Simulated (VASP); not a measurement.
# Cs2SnI6: single point with r2SCAN

Cs2SnI6:

```
Cs Sn I
1.0
     0.00000    5.97901    5.97901
     5.97901    0.00000    5.97901
     5.97901    5.97901    0.00000
Cs Sn I
2 1 6
Direct
  0.25000 0.25000 0.25000
  0.75000 0.75000 0.75000
  0.00000 0.00000 0.00000
  0.24365 0.75635 0.75635
  0.24365 0.75635 0.24365
  0.75635 0.24365 0.75635
  0.75635 0.24365 0.24365
  0.75635 0.75635 0.24365
  0.24365 0.24365 0.75635
```

* Program: VASP 6.6.1
* Task: single point
* Functional: r2SCAN
* Potentials or basis: VASP PAW PBE potentials, release 64 (Cs_sv, Sn_d, I)
* Cutoff: 550 eV
* k mesh: 4 × 4 × 4
* Occupations: gaussian, width 0.01 eV
* Spin: no spin polarisation
* Dipole correction: no
* Further INCAR settings: ALGO = Normal; EDIFF = 1e-06; NBANDS = 47

- Pressure: -0.6 GPa
- Largest force: 0.155 eV/Å
- Band gap on the k mesh: 0.41 eV

Forces in eV/Å, atoms in the order of the input:
```
Cs   0.000  0.000  0.000
Cs   0.000  0.000  0.000
Sn   0.000  0.000  0.000
I    0.155  0.000  0.000
I    0.000 -0.155  0.000
I    0.000  0.155  0.000
I   -0.155  0.000  0.000
I    0.000  0.000  0.155
I    0.000  0.000 -0.155
```

Levels at points of the mesh, in eV from the valence-band top:
```csv
k point,band 35,band 36,band 37,band 38,band 39,band 40
"(0.00, 0.00, 0.00)",0.00,0.00,0.00,0.41,4.46,4.46
"(0.50, 0.00, 0.00)",-0.31,-0.26,-0.26,1.25,3.93,5.37
"(0.50, 0.50, 0.00)",-0.64,-0.63,-0.02,1.53,4.89,4.89
```

It took 10 min on 1 thread of Intel(R) Xeon(R) 6975P-C (Granite Rapids), with other jobs on the host, peak memory 0.85 GiB.

Caveat: semilocal functionals underestimate gaps, and a narrow one can read as zero; the PAW data sets were made with another functional, which shifts forces and pressure a little; spin-orbit coupling is left out, which moves the levels of the heavy elements. A k mesh can miss the band edges.
